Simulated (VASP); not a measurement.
# Ga2TeAs2 (P4/mmm) in VASP: a series of runs

Runs on Ga2TeAs2. Level: PBE. Tasks: single point, relaxation of cell and atoms.

All numbers are computed with VASP 6.6.1; they aren't measurements. Logs are shortened: lines on timing, memory, paths and dates and some standing lists are left out, and cuts for length are marked.

## 1. The cell of the first run

Symmetry: P4/mmm, No. 123, tetragonal system. Conventional cell: a = 4.686 Å, b = 4.686 Å, c = 5.274 Å, α = 90.00°, β = 90.00°, γ = 90.00°. Within 3.3 Å of Ga (site symmetry 4mm) lie 2 Ga at 2.49 to 2.78 Å and 4 As at 2.73 Å. Within 4.6 Å of Te (site symmetry 4/mmm) lie 8 As at 3.53 Å and 8 Ga at 3.54 Å. Within 3.6 Å of As (site symmetry mmm) lie 4 Ga at 2.73 Å and 4 As at 3.31 Å and 4 Te at 3.53 Å.

## 2. Single point, PBE

The input, INCAR:

```
ALGO = Normal
EDIFF = 1E-6
ENCUT = 500
GGA = PE
GGA_COMPAT = False
ISIF = 2
ISMEAR = 0
LASPH = True
LCHARG = True
LELF = True
LREAL = False
LVHAR = True
LWAVE = False
NBANDS = 29
NELM = 120
PREC = Accurate
SIGMA = 0.1
```

The input, KPOINTS:

```
k-points
0
Gamma
  4 4 4
```

The input, POSCAR:

```
Ga2TeAs2
1.0
    4.6858579361      0.0000000000      0.0000000000
    0.0000000000      4.6858579361      0.0000000000
    0.0000000000      0.0000000000      5.2738108367
Ga Te As
2 1 2
Direct
    0.5000000000      0.5000000000      0.7639556606
    0.5000000000      0.5000000000      0.2360443394
    0.0000000000      0.0000000000      0.0000000000
    0.5000000000      0.0000000000      0.5000000000
    0.0000000000      0.5000000000      0.5000000000
```

Potentials or basis: VASP PAW PBE potentials, release 64 (Ga_d, Te, As).

Run with:

```
$ cat potpaw_PBE.64/Ga_d/POTCAR potpaw_PBE.64/Te/POTCAR potpaw_PBE.64/As/POTCAR > POTCAR
$ mpirun -np 1 vasp_std > vasp.out
```

OUTCAR:

```text
EDIFF = 1E-6
   ENCUT = 500
   GGA = PE
   ISIF = 2
   ISMEAR = 0
   LASPH = True
   LREAL = False
   NELM = 120
   PREC = Accurate

 ion  position               nearest neighbor table
   1  0.500  0.500  0.764-   2 2.49   4 2.73   5 2.73   4 2.73   5 2.73   2 2.78
   2  0.500  0.500  0.236-   1 2.49   4 2.73   5 2.73   4 2.73   5 2.73   1 2.78
   3  0.000  0.000  0.000-
   4  0.500  0.000  0.500-   1 2.73   2 2.73   1 2.73   2 2.73
   5  0.000  0.500  0.500-   1 2.73   2 2.73   1 2.73   2 2.73

  LATTYP: Found a simple tetragonal cell.
 ALAT       =     4.6858579361
 C/A-ratio  =     1.1254739065

  Lattice vectors:

 A1 = (   4.6858579361,   0.0000000000,   0.0000000000)
 A2 = (   0.0000000000,   4.6858579361,   0.0000000000)
 A3 = (   0.0000000000,   0.0000000000,   5.2738108367)

Analysis of symmetry for initial positions (statically):
=====================================================================
 Subroutine PRICEL returns:
 Original cell was already a primitive cell.

 Routine SETGRP: Setting up the symmetry group for a
 simple tetragonal supercell.

 Subroutine GETGRP returns: Found 16 space group operations
 (whereof 16 operations were pure point group operations)
 out of a pool of 16 trial point group operations.

The static configuration has the point symmetry D_4h.

Analysis of symmetry for dynamics (positions and initial velocities):
=====================================================================
 Subroutine PRICEL returns:
 Original cell was already a primitive cell.

 Routine SETGRP: Setting up the symmetry group for a
 simple tetragonal supercell.

 Subroutine GETGRP returns: Found 16 space group operations
 (whereof 16 operations were pure point group operations)
 out of a pool of 16 trial point group operations.

The dynamic configuration has the point symmetry D_4h.

 Subroutine INISYM returns: Found 16 space group operations
 (whereof 16 operations are pure point group operations),
 and found     1 'primitive' translations

----------------------------------------------------------------------------------------

                                     Primitive cell

[... 85 lines left out ...]
   LSORBIT =      F    spin-orbit coupling
   LASPH  =      T    aspherical Exc in radial PAW
   ENCUT  =  500.0 eV  36.75 Ry    6.06 a.u.   8.54  8.54  9.62*2*pi/ulx,y,z
   NELM   =    120;   NELMIN=  2; NELMDL= -5     # of ELM steps
   EDIFF  = 0.1E-05   stopping-criterion for ELM
   LREAL  =      F    real-space projection
   EDIFFG = 0.1E-04   stopping-criterion for IOM
   NSW    =      0    number of steps for IOM
   IBRION =     -1    ionic relax: 0-MD 1-quasi-New 2-CG
   NFREE  =      0    steps in history (QN), initial steepest desc. (CG)
   ISIF   =      2    stress and relaxation
   ISYM   =      2    0-nonsym 1-usesym 2-fastsym
   POTIM  = 0.5000    time-step for ionic-motion
   TEBEG  =    0.0;   TEEND  =   0.0 temperature during run
   PSTRESS=    0.0 pullay stress
   NELECT =      42.0000    total number of electrons
   NUPDOWN=      -1.0000    fix difference up-down
   EMIN   =  10.00;   EMAX   =-10.00  energy-range for DOS
   EFERMI =   0.00;   METHOD = LEGACY
   ISMEAR =     0;   SIGMA  =   0.10  broadening in eV -4-tet -1-fermi 0-gaus
   EFERMI_NEDOS =   21; number of points for ismear=-14 and -15
   IALGO  =     38    algorithm
   IMIX   =      4    mixing-type and parameters
     AMIX     =   0.40;   BMIX     =  1.00
     AMIX_MAG =   1.60;   BMIX_MAG =  1.00
  volume/ion in A,a.u.               =      23.16       156.29
  Fermi-wavevector in a.u.,A,eV,Ry     =   1.167500  2.206256 18.545516  1.363057
  Thomas-Fermi vector in A             =   2.304000
   LORBIT       =      0    0 simple, 1 ext, 2 COOP (PROOUT), +10 PAW based schemes
   GGA     = PE    functional components
   LHFCALC =     F    Hartree Fock is set to
   AEXX    =    0.0000 exact exchange contribution
   IVDW    =     0    specifies the selected vdW correction
   LEPSILON=     F    determine dielectric tensor
   LRPA    =     F    only Hartree local field effects (RPA)
 non-spin polarized calculation
 Gauss-broadening in eV      SIGMA  =   0.10
  energy-cutoff  :      500.00
  volume of cell :      115.80
 maximum number of plane-waves:      2956
 NGX is ok and might be reduce to    36
   NGX = 17   NGY = 17   NGZ = 19

 number of electron      41.9999979 magnetization

 Free energy of the ion-electron system (eV)
  ---------------------------------------------------
  ext. energy  EPLUGINS =         0.00000000
  ---------------------------------------------------
  free energy    TOTEN  =       -16.60675968 eV

  energy without entropy =      -16.59060097  energy(sigma->0) =      -16.59868033

 E-fermi :   5.1123     XC(G=0): -10.0865

 val. band max:        5.0732506597   @ k =   0.5000   0.0000   0.2500
 cond. band min:       5.1361508126   @ k =   0.2500   0.2500   0.0000
 fundamental gap:      0.0629001530
 Fermi energy:         5.1122590460

 k-point     1 :       0.0000    0.0000    0.0000
  band No.  band energies     occupation
      1      -9.8492      2.00000
      2      -9.6743      2.00000
      3      -9.6743      2.00000
      4      -9.6093      2.00000
      5      -9.5366      2.00000
      6      -9.5298      2.00000
[... 565 lines left out ...]
     28      11.3271      0.00000
     29      11.3271      0.00000

------------------------ aborting loop because EDIFF is reached ----------------------------------------

  FORCE on cell =-STRESS in cart. coord.  units (eV):
  Direction    XX          YY          ZZ          XY          YZ          ZX
  --------------------------------------------------------------------------------------
  -------------------------------------------------------------------------------------
  Total        0.1412785      0.1412785      0.1001640      0.0000000      0.0000000      0.0000000
  in kB        1.9547165      1.9547165      1.3858602      0.0000000      0.0000000      0.0000000
  external PRESSURE =       1.7650977 kB  Pullay stress =       0.0000000 kB

 VOLUME and BASIS-vectors are now :
 -----------------------------------------------------------------------------
  energy-cutoff  :      500.00
  volume of cell :      115.80
      direct lattice vectors                 reciprocal lattice vectors
     4.685857936  0.000000000  0.000000000     0.213408092  0.000000000  0.000000000
     0.000000000  4.685857936  0.000000000     0.000000000  0.213408092  0.000000000
     0.000000000  0.000000000  5.273810837     0.000000000  0.000000000  0.189616206

 POSITION                                       TOTAL-FORCE (eV/Angst)
 -----------------------------------------------------------------------------------
      2.34293      2.34293      4.02896         0.000000      0.000000      0.027593
      2.34293      2.34293      1.24485         0.000000      0.000000     -0.027593
      0.00000      0.00000      0.00000         0.000000      0.000000      0.000000
      2.34293      0.00000      2.63691         0.000000      0.000000      0.000000
      0.00000      2.34293      2.63691         0.000000      0.000000      0.000000
 -----------------------------------------------------------------------------------
    total drift:                                0.000000      0.000000      0.000000

  FREE ENERGIE OF THE ION-ELECTRON SYSTEM (eV)
  ---------------------------------------------------
  free  energy   TOTEN  =       -16.6067596845 eV

  energy  without entropy=      -16.5906009668  energy(sigma->0) =      -16.59868033
```

Run time: 76 s. Hardware: 1 thread of AMD EPYC 7R43 (Zen 3), shared host; peak memory 0.2 GiB.

Results:

```yaml
Free_energy: -16.6068 eV
Pressure: 0.2 GPa
Largest_force: 0.028 eV/Å
Band_gap_on_the_k_mesh: zero (band 21 reaches 6.39 eV, above the bottom of band 22 at 3.33 eV)
```

Forces on the atoms (eV/Å):
```
Ga   0.000  0.000  0.028
Ga   0.000  0.000 -0.028
Te   0.000  0.000  0.000
As   0.000  0.000  0.000
As   0.000  0.000  0.000
```

Levels at points of the mesh, in eV from the Fermi level:
| k point | band 18 | band 19 | band 20 | band 21 | band 22 | band 23 | band 24 | band 25 |
| --- | --- | --- | --- | --- | --- | --- | --- | --- |
| (0.00, 0.00, 0.00) | -0.69 | -0.69 | -0.37 | -0.15 | -0.13 | 1.12 | 1.12 | 2.80 |
| (0.50, 0.00, 0.00) | -3.30 | -2.39 | -0.88 | 0.05 | 0.70 | 0.73 | 1.87 | 1.94 |
| (0.50, 0.50, 0.00) | -2.37 | -2.37 | -2.27 | -2.27 | -1.78 | 1.78 | 2.61 | 4.29 |
| (0.00, 0.00, 0.50) | -2.09 | -2.09 | -1.15 | -0.77 | -0.28 | 1.01 | 1.01 | 3.16 |
| (0.50, 0.00, 0.50) | -2.26 | -1.30 | -1.21 | -1.17 | 0.76 | 0.97 | 1.38 | 2.92 |
| (0.50, 0.50, 0.50) | -4.56 | 1.27 | 1.28 | 1.28 | 1.81 | 2.66 | 3.78 | 3.85 |

Caveat: spin-orbit coupling is left out, which moves the levels of the heavy elements.

## 3. Single point, PBE

This run uses another cell than the first one, of 23.57 Å³/atom, 1.018 times its volume.

The input, INCAR:

```
SYSTEM = Ga2TeAs2
ALGO = Normal ; EDIFF = 1E-6
ENCUT = 500 ; GGA = PE
GGA_COMPAT = .FALSE. ; ISIF = 2
ISMEAR = 0 ; LASPH = .TRUE.
LCHARG = .TRUE. ; LELF = .TRUE.
LREAL = .FALSE. ; LVHAR = .TRUE.
LWAVE = .FALSE. ; NBANDS = 29
NELM = 120 ; PREC = Accurate
SIGMA = 0.1
```

The input, KPOINTS:

```
k-points
0
G
  4 4 4
  0 0 0
```

The input, POSCAR:

```
Ga2TeAs2
1.0
    4.4428231400      0.0000000000      0.0000000000
    0.0000000000      4.4428231400      0.0000000000
    0.0000000000      0.0000000000      5.9698795200
Ga Te As
2 1 2
Direct
    0.5000000000      0.5000000000      0.7053193400
    0.5000000000      0.5000000000      0.2946806600
    0.0000000000      0.0000000000      0.0000000000
    0.5000000000      0.0000000000      0.5000000000
    0.0000000000      0.5000000000      0.5000000000
```

Potentials or basis: VASP PAW PBE potentials, release 64 (Ga_d, Te, As).

Run with:

```
$ cat potpaw_PBE.64/Ga_d/POTCAR potpaw_PBE.64/Te/POTCAR potpaw_PBE.64/As/POTCAR > POTCAR
$ mpirun -np 1 vasp_std > vasp.out
```

It took 67 s on 1 thread of AMD EPYC 7R43 (Zen 3), shared host; peak memory 0.2 GiB.

The run converged. Its results:

- Free energy: -15.1537 eV
- Pressure: 6.8 GPa
- Largest force: 3.431 eV/Å
- Band gap on the k mesh: zero (band 21 reaches 5.20 eV, above the bottom of band 22 at 3.29 eV)

Forces in eV/Å, atoms in the order of the input:
```
Ga   0.000  0.000  3.431
Ga   0.000  0.000 -3.431
Te   0.000  0.000  0.000
As   0.000  0.000  0.000
As   0.000  0.000  0.000
```

Stress tensor (GPa, compression positive):
```
6.39 0.00 0.00
0.00 6.39 0.00
0.00 0.00 7.62
```

Levels at points of the mesh, in eV from the Fermi level:
| k point | band 18 | band 19 | band 20 | band 21 | band 22 | band 23 | band 24 | band 25 |
| --- | --- | --- | --- | --- | --- | --- | --- | --- |
| (0.00, 0.00, 0.00) | -0.48 | -0.48 | -0.40 | -0.13 | -0.02 | 1.40 | 1.40 | 2.32 |
| (0.50, 0.00, 0.00) | -3.46 | -1.69 | -0.92 | 0.34 | 0.57 | 1.56 | 1.97 | 2.97 |
| (0.50, 0.50, 0.00) | -2.81 | -2.12 | -2.12 | -1.59 | -1.57 | 2.12 | 3.54 | 5.43 |
| (0.00, 0.00, 0.50) | -1.88 | -1.21 | -1.21 | -0.27 | 0.52 | 1.33 | 1.33 | 2.88 |
| (0.50, 0.00, 0.50) | -2.16 | -1.21 | -0.51 | -0.50 | 0.47 | 0.79 | 0.87 | 2.12 |
| (0.50, 0.50, 0.50) | -4.06 | 0.20 | 0.20 | 0.22 | 1.49 | 2.13 | 3.55 | 3.96 |

Caveat: spin-orbit coupling is left out, which moves the levels of the heavy elements; forces of over 1 eV/Å act on the atoms, so gaps and moduli don't describe the material at rest.

## 4. Relaxation of cell and atoms, PBE

This run uses another cell than the first one, of 23.57 Å³/atom, 1.018 times its volume.

The input, INCAR:

```
SYSTEM = Ga2TeAs2
  PREC = Accurate
  ENCUT = 500
  EDIFF = 1E-7
  ISMEAR = 0
  SIGMA = 0.1
  LREAL = .FALSE.
  LASPH = .TRUE.
  NELM = 120
  ALGO = Normal
  ISIF = 3
  LWAVE = .FALSE.
  LCHARG = .FALSE.
  GGA = PE
  IBRION = 2
  NSW = 90
  EDIFFG = -0.04
  GGA_COMPAT = .FALSE.
  NELMIN = 4
```

The input, KPOINTS:

```
Automatic mesh
0
G
  4 4 4
  0 0 0
```

POSCAR is that of step 3.

Potentials or basis: VASP PAW PBE potentials, release 64 (Ga_d, Te, As).

Run with:

```
$ cat potpaw_PBE.64/Ga_d/POTCAR potpaw_PBE.64/Te/POTCAR potpaw_PBE.64/As/POTCAR > POTCAR
$ mpirun -np 1 vasp_std > vasp.out
```

OUTCAR:

```text
SYSTEM = Ga2TeAs2
   PREC = Accurate
   ENCUT = 500
   EDIFF = 1E-7
   ISMEAR = 0
   LREAL = .FALSE.
   LASPH = .TRUE.
   NELM = 120
   ISIF = 3
   GGA = PE
   IBRION = 2
   NSW = 90
   EDIFFG = -0.04
   NELMIN = 4

 ion  position               nearest neighbor table
   1  0.500  0.500  0.705-   2 2.45   4 2.54   5 2.54   4 2.54   5 2.54
   2  0.500  0.500  0.295-   1 2.45   4 2.54   5 2.54   4 2.54   5 2.54
   3  0.000  0.000  0.000-
   4  0.500  0.000  0.500-   1 2.54   2 2.54   1 2.54   2 2.54
   5  0.000  0.500  0.500-   1 2.54   2 2.54   1 2.54   2 2.54

  LATTYP: Found a simple tetragonal cell.
 ALAT       =     4.4428231400
 C/A-ratio  =     1.3437130698

[... 187 lines left out ...]
  -------------------------------------------------------------------------------------
  Total        4.6938373      4.6938373      5.5996112      0.0000000      0.0000000      0.0000000
  in kB       63.8197349     63.8197349     76.1350852      0.0000000      0.0000000      0.0000000
  external PRESSURE =      67.9248517 kB  Pullay stress =       0.0000000 kB
[... 1123 lines left out ...]
     24       5.7106      0.00000
     25       5.7106      0.00000

[... ionic steps 4 to 19 ...]

--------------------------------------- Ionic step       20  -------------------------------------------

 number of electron      42.0000014 magnetization

------------------------ aborting loop because EDIFF is reached ----------------------------------------
[... 73 lines left out ...]
--------------------------------------- Ionic step       22  -------------------------------------------

 number of electron      42.0000017 magnetization

 Free energy of the ion-electron system (eV)
  ---------------------------------------------------
  ext. energy  EPLUGINS =         0.00000000
  ---------------------------------------------------
  free energy    TOTEN  =       -17.96133624 eV

  energy without entropy =      -17.95113374  energy(sigma->0) =      -17.95623499

 E-fermi :   5.4362     XC(G=0): -10.2393

 val. band max:        5.4005863717   @ k =   0.2500   0.0000   0.5000
 cond. band min:       5.5234103636   @ k =   0.5000   0.0000   0.2500
 fundamental gap:      0.1228239920
 Fermi energy:         5.4362396846
[... 534 lines left out ...]
  FREE ENERGIE OF THE ION-ELECTRON SYSTEM (eV)
  ---------------------------------------------------
  free  energy   TOTEN  =       -17.9613362353 eV

  energy  without entropy=      -17.9511337432  energy(sigma->0) =      -17.95623499

 reached required accuracy - stopping structural energy minimisation
```

Run time: 18 min. Hardware: 1 thread of AMD EPYC 7R43 (Zen 3), shared host; peak memory 0.22 GiB.

What came out:

- Free energy: -17.9613 eV
- Relaxed volume: 22.39 Å³/atom
- Relaxed cell: a = 3.836 Å, b = 3.836 Å, c = 7.607 Å, α = 90.00°, β = 90.00°, γ = 90.00°
- Space group after relaxing (to 0.05 Å): P4/mmm (No. 123)
- Energy gained by relaxing: 561.5 meV/atom
- Ionic steps: 22
- Pressure after relaxing: -0.1 GPa
- Largest force after relaxing: 0.039 eV/Å
- Band gap on the k mesh: zero (band 21 reaches 6.95 eV, above the bottom of band 22 at 3.97 eV)

Forces in eV/Å, atoms in the order of the input:
```
Ga   0.000  0.000 -0.039
Ga   0.000  0.000  0.039
Te   0.000  0.000  0.000
As   0.000  0.000  0.000
As   0.000  0.000  0.000
```

The path:
```
step  energy change (eV)  largest force (eV/Å)  pressure (GPa)  volume (Å³)
   1              0.0000                3.4319            6.79       117.84
   2             -0.7320                0.9437           -3.65       135.71
   3             -0.7369                1.0439           -2.97       133.85
   4             -1.0503                1.3542           -2.60       127.59
   5             -1.9182                0.9232            0.83       109.86
   6              5.0658               21.8219           59.01        79.00
   7             -1.9232                0.9634            1.49       108.65
   8             -1.8153                0.7690            8.51        97.83
   9             -1.9821                0.5380            3.33       104.90
  10             -2.1524                0.2823            2.45       104.96
  11             -2.2094                1.1751            2.35       104.87
  12             -2.4014                1.1838            0.72       108.43
  13             -2.5259                1.1880           -0.20       111.78
  14             -2.4034                1.0244           -0.08       117.49
  15             -2.5422                1.1865           -0.51       113.70
  16             -2.6693                0.8292           -0.14       112.35
  17             -2.7853                0.2232            1.29       109.51
  18             -2.7873                0.1485            1.56       109.11
  19             -2.8019                0.0228           -0.95       113.84
  20             -2.8069                0.0640           -0.18       112.21
  21             -2.8069                0.0657           -0.12       112.14
  22             -2.8077                0.0385           -0.05       111.97
```

Final structure:
```cif
data_structure
_symmetry_space_group_name_H-M 'P 1'
_symmetry_Int_Tables_number 1
_cell_length_a 3.8365
_cell_length_b 3.8365
_cell_length_c 7.6072
_cell_angle_alpha 90.000
_cell_angle_beta 90.000
_cell_angle_gamma 90.000
_cell_volume 111.97
loop_
_atom_site_label
_atom_site_type_symbol
_atom_site_fract_x
_atom_site_fract_y
_atom_site_fract_z
_atom_site_occupancy
Ga1 Ga 0.50000 0.50000 0.79023 1
Ga2 Ga 0.50000 0.50000 0.20977 1
Te1 Te 0.00000 0.00000 0.00000 1
As1 As 0.50000 0.00000 0.50000 1
As2 As 0.00000 0.50000 0.50000 1
```

Levels at points of the mesh, in eV from the Fermi level:
```
           k point  band 18  band 19  band 20  band 21  band 22  band 23  band 24  band 25
(0.00, 0.00, 0.00)    -2.11    -0.96    -0.96     1.51     1.53     2.13     3.23     3.24
(0.50, 0.00, 0.00)    -1.04    -0.45    -0.26     0.21     0.51     0.62     1.48     1.97
(0.50, 0.50, 0.00)    -3.80    -3.75    -2.36    -2.36    -1.47     3.76     3.76     3.93
(0.00, 0.00, 0.50)    -1.29    -1.18    -1.18     0.44     1.44     4.13     4.39     4.39
(0.50, 0.00, 0.50)    -2.57    -1.01    -0.36    -0.07     0.09     0.53     2.09     3.15
(0.50, 0.50, 0.50)    -4.44    -1.46    -1.14    -1.08    -1.08     0.36     1.08     1.08
```

Caveat: spin-orbit coupling is left out, which moves the levels of the heavy elements.

## 5. Summary

| task | cell | gap on the mesh (eV) | pressure (GPa) | largest force (eV/Å) |
| --- | --- | --- | --- | --- |
| single point | a = 4.686, b = 4.686, c = 5.274 Å, 5 atoms | none | 0.2 | 0.03 |
| single point | a = 4.443, b = 4.443, c = 5.970 Å, 5 atoms | none | 6.8 | 3.43 |
| relaxation of cell and atoms | relaxed from a = 4.443, b = 4.443, c = 5.970 Å, 5 atoms | none | -0.1 | 0.04 |

Alike in all rows: level PBE; potentials or basis VASP PAW PBE potentials, release 64 (Ga_d, Te, As); no spin polarisation; k mesh 4 × 4 × 4; cutoff (eV) 500; smearing gaussian 0.1 eV.

Caveats: spin-orbit coupling is left out, which moves the levels of the heavy elements; forces of over 1 eV/Å act on the atoms, so gaps and moduli don't describe the material at rest (some runs).

Total energies depend on the potentials used, so only differences within one code and one set of settings carry meaning.
